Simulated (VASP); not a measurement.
# AlCl (Fm-3m) in VASP: notebook

The runs below take AlCl through single point, with PBE0, PBEsol-based global hybrid with 25 % exact exchange.

All numbers are computed with VASP 6.6.1; they aren't measurements. Logs are shortened: lines on timing, memory, paths and dates and some standing lists are left out, and cuts for length are marked.

## (1) The cell of the first run

Symmetry: Fm-3m, No. 225, cubic system. Conventional cell: a = 6.130 Å, b = 6.130 Å, c = 6.130 Å, α = 90.00°, β = 90.00°, γ = 90.00°. Al (site symmetry m-3m) has 6 Cl at 3.06 Å within 4.0 Å. Cl (site symmetry m-3m) has 6 Al at 3.06 Å within 4.0 Å.

## (2) Single point, PBE0

Input file POSCAR:

```
AlCl
1.0
    0.0000000000      3.0649542343      3.0649542343
    3.0649542343      0.0000000000      3.0649542343
    3.0649542343      3.0649542343      0.0000000000
Al Cl
1 1
Direct
    0.5000000000      0.5000000000      0.5000000000
    0.0000000000      0.0000000000      0.0000000000
```

Input file INCAR.step1:

```
SYSTEM = AlCl
PREC = Accurate
ENCUT = 400
EDIFF = 1E-5
ISMEAR = -1
SIGMA = 0.05
LREAL = .False.
LASPH = .True.
NELM = 120
ALGO = Normal
ISIF = 2
LWAVE = .True.
LCHARG = .False.
GGA = PE
NBANDS = 12
GGA_COMPAT = .False.
```

Input file INCAR.step2:

```
SYSTEM = AlCl
PREC = Accurate
ENCUT = 400
EDIFF = 1E-6
ISMEAR = -1
SIGMA = 0.05
LREAL = .False.
LASPH = .True.
NELM = 120
ALGO = Normal
ISIF = 2
LWAVE = .False.
LCHARG = .False.
GGA = PE
LHFCALC = .True.
AEXX = 0.25
PRECFOCK = Normal
ISTART = 1
NBANDS = 12
GGA_COMPAT = .False.
```

Input file KPOINTS:

```
regular mesh
0
Gamma
  4 4 4
  0 0 0
```

Potentials or basis: VASP PAW PBE potentials, release 64 (Al, Cl).

Started as:

```sh
$ cat potpaw_PBE.64/Al/POTCAR potpaw_PBE.64/Cl/POTCAR > POTCAR
$ cp INCAR.step1 INCAR
$ mpirun -np 1 vasp_std > vasp.out
$ cp INCAR.step2 INCAR
$ mpirun -np 1 vasp_std > vasp.out
```

OUTCAR:

```text
SYSTEM = AlCl
   PREC = Accurate
   ENCUT = 400
   EDIFF = 1E-6
   ISMEAR = -1
   LREAL = .False.
   LASPH = .True.
   NELM = 120
   ISIF = 2
   GGA = PE
   LHFCALC = .True.
   AEXX = 0.25
   PRECFOCK = Normal
   ISTART = 1

 ion  position               nearest neighbor table
   1  0.500  0.500  0.500-
   2  0.000  0.000  0.000-

  LATTYP: Found a face centered cubic cell.
 ALAT       =     6.1299084686

  Lattice vectors:

 A1 = (   0.0000000000,   3.0649542343,   3.0649542343)
 A2 = (   3.0649542343,   0.0000000000,   3.0649542343)
 A3 = (   3.0649542343,   3.0649542343,   0.0000000000)

Analysis of symmetry for initial positions (statically):
=====================================================================
 Subroutine PRICEL returns:
 Original cell was already a primitive cell.

 Routine SETGRP: Setting up the symmetry group for a
 face centered cubic supercell.

 Subroutine GETGRP returns: Found 48 space group operations
 (whereof 48 operations were pure point group operations)
 out of a pool of 48 trial point group operations.

The static configuration has the point symmetry O_h .

Analysis of symmetry for dynamics (positions and initial velocities):
=====================================================================
 Subroutine PRICEL returns:
 Original cell was already a primitive cell.

 Routine SETGRP: Setting up the symmetry group for a
 face centered cubic supercell.

 Subroutine GETGRP returns: Found 48 space group operations
 (whereof 48 operations were pure point group operations)
 out of a pool of 48 trial point group operations.

The dynamic configuration has the point symmetry O_h .

 Subroutine INISYM returns: Found 48 space group operations
 (whereof 48 operations are pure point group operations),
 and found     1 'primitive' translations

----------------------------------------------------------------------------------------

                                     Primitive cell

  volume of cell :      57.5840

  direct lattice vectors                    reciprocal lattice vectors
     0.000000000  3.064954234  3.064954234    -0.163134573  0.163134573  0.163134573
     3.064954234  0.000000000  3.064954234     0.163134573 -0.163134573  0.163134573
     3.064954234  3.064954234  0.000000000     0.163134573  0.163134573 -0.163134573

  length of vectors
     4.334499846  4.334499846  4.334499846     0.282557369  0.282557369  0.282557369

  position of ions in fractional coordinates (direct lattice)
     0.500000000  0.500000000  0.500000000
     0.000000000  0.000000000  0.000000000

  ion indices of the primitive-cell ions
   primitive index   ion index
                 1           1
                 2           2

----------------------------------------------------------------------------------------

 KPOINTS: regular mesh

Automatic generation of k-mesh.
 Grid dimensions read from file:
 generate k-points for:    4    4    4

 Generating k-lattice:

  Cartesian coordinates                     Fractional coordinates (reciprocal lattice)
    -0.040783643  0.040783643  0.040783643     0.250000000  0.000000000  0.000000000
     0.040783643 -0.040783643  0.040783643     0.000000000  0.250000000  0.000000000
     0.040783643  0.040783643 -0.040783643     0.000000000  0.000000000  0.250000000

  Length of vectors
     0.070639342  0.070639342  0.070639342

  Shift w.r.t. Gamma in fractional coordinates (k-lattice)
     0.000000000  0.000000000  0.000000000

 Subroutine IBZKPT returns following result:
 ===========================================

 Found      8 irreducible k-points:

 Following reciprocal coordinates:
            Coordinates               Weight
  0.000000  0.000000  0.000000      1.000000
  0.250000  0.000000  0.000000      8.000000
  0.500000  0.000000  0.000000      4.000000
  0.250000  0.250000  0.000000      6.000000
  0.500000  0.250000  0.000000     24.000000
 -0.250000  0.250000  0.000000     12.000000
  0.500000  0.500000  0.000000      3.000000
 -0.250000  0.500000  0.250000      6.000000
   k-points           NKPTS =      8   k-points in BZ     NKDIM =     64   number of bands    NBANDS=     12
   number of dos      NEDOS =    301   number of ions     NIONS =      2
   total plane-waves  NPLWV =  21952
   dimension x,y,z NGX =    28 NGY =   28 NGZ =   28
   dimension x,y,z NGXF=    56 NGYF=   56 NGZF=   56
   ions per type =               1   1
   NGX,Y,Z   is equivalent  to a cutoff of  10.74, 10.74, 10.74 a.u.
   NGXF,Y,Z  is equivalent  to a cutoff of  21.48, 21.48, 21.48 a.u.
 SYSTEM =  AlCl
   PREC   = accura    normal or accurate (medium, high low for compatibility)
   ISTART =      1    job   : 0-new  1-cont  2-samecut
   ICHARG =      0    charge: 1-file 2-atom 10-const
   ISPIN  =      1    spin polarized calculation?
   LNONCOLLINEAR =      F non collinear calculations
   LSORBIT =      F    spin-orbit coupling
   LASPH  =      T    aspherical Exc in radial PAW
   ENCUT  =  400.0 eV  29.40 Ry    5.42 a.u.   7.07  7.07  7.07*2*pi/ulx,y,z
   NELM   =    120;   NELMIN=  2; NELMDL=  0     # of ELM steps
   EDIFF  = 0.1E-05   stopping-criterion for ELM
   LREAL  =      F    real-space projection
   EDIFFG = 0.1E-04   stopping-criterion for IOM
   NSW    =      0    number of steps for IOM
   IBRION =     -1    ionic relax: 0-MD 1-quasi-New 2-CG
   NFREE  =      0    steps in history (QN), initial steepest desc. (CG)
   ISIF   =      2    stress and relaxation
   ISYM   =      3    0-nonsym 1-usesym 2-fastsym
   POTIM  = 0.5000    time-step for ionic-motion
   TEBEG  =    0.0;   TEEND  =   0.0 temperature during run
   PSTRESS=    0.0 pullay stress
   NELECT =      10.0000    total number of electrons
   NUPDOWN=      -1.0000    fix difference up-down
   EMIN   =  10.00;   EMAX   =-10.00  energy-range for DOS
   EFERMI =   0.00;   METHOD = LEGACY
   ISMEAR =    -1;   SIGMA  =   0.05  broadening in eV -4-tet -1-fermi 0-gaus
   EFERMI_NEDOS =   21; number of points for ismear=-14 and -15
   IALGO  =     38    algorithm
   IMIX   =      1    mixing-type and parameters
     AMIX     =   0.40;   BMIX     =  1.00
     AMIX_MAG =   1.60;   BMIX_MAG =  1.00
  volume/ion in A,a.u.               =      28.79       194.30
  Fermi-wavevector in a.u.,A,eV,Ry     =   0.913358  1.725996 11.350280  0.834222
  Thomas-Fermi vector in A             =   2.037860
   LORBIT       =      0    0 simple, 1 ext, 2 COOP (PROOUT), +10 PAW based schemes
   GGA     = PE    functional components
   LHFCALC =     T    Hartree Fock is set to
   PRECFOCK=normal    Normal, Fast or Accurate (Low or Medium for compatibility)
   ENCUT4O =  -1.0   cutoff for four orbital integrals eV
   NKREDX  =     1    reduce k-point grid by
   NKREDY  =     1    reduce k-point grid by
   NKREDZ  =     1    reduce k-point grid by
   AEXX    =    0.2500 exact exchange contribution
   HFSCREEN=    0.0000 screening length (either q_TF or 0.3 A-1)
   HFSCREENC=   0.0000 screening length for correlation (either q_TF or 0.3 A-1)
   ENCUTFOCK=  -1.0 apply spherical cutoff to Coloumb kernel
   IVDW    =     0    specifies the selected vdW correction
   LEPSILON=     F    determine dielectric tensor
   LRPA    =     F    only Hartree local field effects (RPA)
 non-spin polarized calculation
  energy-cutoff  :      400.00
  volume of cell :       57.58
 maximum number of plane-waves:      1056
  NGX = 24; NGY = 24; NGZ = 24

 number of electron      10.0000001 magnetization

 Free energy of the ion-electron system (eV)
  ---------------------------------------------------
  ext. energy  EPLUGINS =         0.00000000
  ---------------------------------------------------
  free energy    TOTEN  =        -7.88811646 eV

  energy without entropy =       -7.88811646  energy(sigma->0) =       -7.88811646

 E-fermi :   2.9288     XC(G=0):  -6.3098

 val. band max:        1.9106956295   @ k =   0.5000   0.0000   0.0000
 cond. band min:       3.9602033693   @ k =   0.5000   0.0000   0.0000
 fundamental gap:      2.0495077398
 Fermi energy:         2.9287614609

 k-point     1 :       0.0000    0.0000    0.0000
  band No.  band energies     occupation
      1     -15.5343      2.00000
      2      -2.1586      2.00000
      3      -2.1586      2.00000
      4      -2.1586      2.00000
      5      -2.1501      2.00000
      6       8.6071      0.00000
      7       8.6071      0.00000
      8       8.6071      0.00000
      9       9.7368      0.00000
     10       9.7368      0.00000
     11       9.7368      0.00000
     12      11.4131      0.00000

 k-point     2 :       0.2500    0.0000    0.0000
  band No.  band energies     occupation
      1     -15.4238      2.00000
      2      -4.0731      2.00000
      3      -2.2126      2.00000
      4      -2.2126      2.00000
      5       0.1556      2.00000
      6       6.0674      0.00000
      7       7.0847      0.00000
      8       7.0847      0.00000
      9      10.0831      0.00000
     10      11.0102      0.00000
     11      11.0102      0.00000
     12      14.0158      0.00000

 k-point     3 :       0.5000    0.0000    0.0000
  band No.  band energies     occupation
      1     -15.3077      2.00000
      2      -4.8541      2.00000
      3      -2.2619      2.00000
      4      -2.2619      2.00000
      5       1.9107      2.00000
      6       3.9602      0.00000
      7       6.2669      0.00000
      8       6.2669      0.00000
      9      10.8809      0.00000
     10      13.6970      0.00000
     11      13.6970      0.00000
     12      14.2322      0.00000
[... 46 lines left out ...]
 k-point     7 :       0.5000    0.5000    0.0000
  band No.  band energies     occupation
      1     -15.2476      2.00000
      2      -3.7931      2.00000
      3      -2.7808      2.00000
      4      -2.7808      2.00000
      5      -1.3369      2.00000
      6       7.1448      0.00000
      7       7.1860      0.00000
      8       8.1982      0.00000
      9       8.1982      0.00000
     10      13.0718      0.00000
     11      13.2074      0.00000
     12      16.0621      0.00000

 k-point     8 :      -0.2500    0.5000    0.2500
  band No.  band energies     occupation
      1     -15.2432      2.00000
      2      -3.5265      2.00000
      3      -3.3299      2.00000
      4      -3.3299      2.00000
      5       0.2767      2.00000
      6       6.0151      0.00000
      7       6.9657      0.00000
      8       6.9657      0.00000
      9      11.0707      0.00000
     10      11.0707      0.00000
     11      13.2546      0.00000
     12      15.6700      0.00000

------------------------ aborting loop because EDIFF is reached ----------------------------------------

  FORCE on cell =-STRESS in cart. coord.  units (eV):
  Direction    XX          YY          ZZ          XY          YZ          ZX
  --------------------------------------------------------------------------------------
  -------------------------------------------------------------------------------------
  Total       -0.0514131     -0.0514131     -0.0514131      0.0000000     -0.0000000      0.0000000
  in kB       -1.4304807     -1.4304807     -1.4304807      0.0000000     -0.0000000      0.0000000
  external PRESSURE =      -1.4304807 kB  Pullay stress =       0.0000000 kB

 VOLUME and BASIS-vectors are now :
 -----------------------------------------------------------------------------
  energy-cutoff  :      400.00
  volume of cell :       57.58
      direct lattice vectors                 reciprocal lattice vectors
     0.000000000  3.064954234  3.064954234    -0.163134573  0.163134573  0.163134573
     3.064954234  0.000000000  3.064954234     0.163134573 -0.163134573  0.163134573
     3.064954234  3.064954234  0.000000000     0.163134573  0.163134573 -0.163134573

 POSITION                                       TOTAL-FORCE (eV/Angst)
 -----------------------------------------------------------------------------------
      3.06495      3.06495      3.06495         0.000000      0.000000      0.000000
      0.00000      0.00000      0.00000         0.000000      0.000000      0.000000
 -----------------------------------------------------------------------------------
    total drift:                               -0.000000     -0.000000     -0.000000

  FREE ENERGIE OF THE ION-ELECTRON SYSTEM (eV)
  ---------------------------------------------------
  free  energy   TOTEN  =        -7.8881164647 eV

  energy  without entropy=       -7.8881164644  energy(sigma->0) =       -7.88811646
```

Wall time 74 s (1 thread of Intel Xeon 8481C, shared host); peak memory 0.16 GiB.

What came out:

- Free energy: -7.8881 eV
- Pressure: -0.1 GPa
- Band gap on the k mesh: 2.05 eV

Caveat: the k points lie up to 0.44 Å⁻¹ apart; the PAW data sets were made with another functional, which shifts forces and pressure a little. A k mesh can miss the band edges.

## (3) Single point, PBEsol-based global hybrid with 25 % exact exchange

This run uses another cell than the first one, of 27.46 Å³/atom.

Input file POSCAR:

```
AlCl
1.0
    0.0000000000      3.0169677359      3.0169677359
    3.0169677359      0.0000000000      3.0169677359
    3.0169677359      3.0169677359      0.0000000000
Al Cl
1 1
Direct
    0.5000000000      0.5000000000      0.5000000000
    0.0000000000      0.0000000000      0.0000000000
```

Input file INCAR.step1:

```
SYSTEM = AlCl
ALGO = Normal
EDIFF = 1E-5
ENCUT = 400
GGA = PE
GGA_COMPAT = .FALSE.
ISIF = 2
ISMEAR = -1
LASPH = .TRUE.
LCHARG = .FALSE.
LREAL = .FALSE.
LWAVE = .TRUE.
NBANDS = 12
NELM = 120
PREC = Accurate
SIGMA = 0.05
```

Input file INCAR.step2:

```
SYSTEM = AlCl
AEXX = 0.25
ALGO = Normal
EDIFF = 1E-6
ENCUT = 400
GGA = PS
GGA_COMPAT = .FALSE.
ISIF = 2
ISMEAR = -1
ISTART = 1
LASPH = .TRUE.
LCHARG = .FALSE.
LHFCALC = .TRUE.
LREAL = .FALSE.
LWAVE = .FALSE.
NBANDS = 12
NELM = 120
PREC = Accurate
PRECFOCK = Normal
SIGMA = 0.05
```

Input file KPOINTS:

```
k-points
0
G
  4 4 4
  0 0 0
```

Potentials or basis: VASP PAW PBE potentials, release 64 (Al, Cl).

Started as:

```sh
$ cat potpaw_PBE.64/Al/POTCAR potpaw_PBE.64/Cl/POTCAR > POTCAR
$ cp INCAR.step1 INCAR
$ mpirun -np 1 vasp_std > vasp.out
$ cp INCAR.step2 INCAR
$ mpirun -np 1 vasp_std > vasp.out
```

Wall time 90 s (1 thread of Intel Xeon 8481C, shared host); peak memory 0.16 GiB.

It converged, with:

```yaml
Free_energy: -8.1885 eV
Pressure: -0.2 GPa
Band_gap_on_the_k_mesh: 1.66 eV
```

Levels at points of the mesh, in eV from the valence-band top:
| k point | band 2 | band 3 | band 4 | band 5 | band 6 | band 7 | band 8 | band 9 |
| --- | --- | --- | --- | --- | --- | --- | --- | --- |
| (0.00, 0.00, 0.00) | -4.47 | -4.47 | -4.47 | -4.32 | 6.65 | 6.65 | 6.65 | 7.42 |
| (0.50, 0.00, 0.00) | -7.32 | -4.59 | -4.59 | 0.00 | 1.66 | 4.09 | 4.09 | 8.67 |
| (0.50, 0.50, 0.00) | -6.28 | -5.16 | -5.16 | -3.47 | 4.69 | 5.16 | 6.24 | 6.24 |

Caveat: the k points lie up to 0.45 Å⁻¹ apart; the PAW data sets were made with another functional, which shifts forces and pressure a little. A k mesh can miss the band edges.
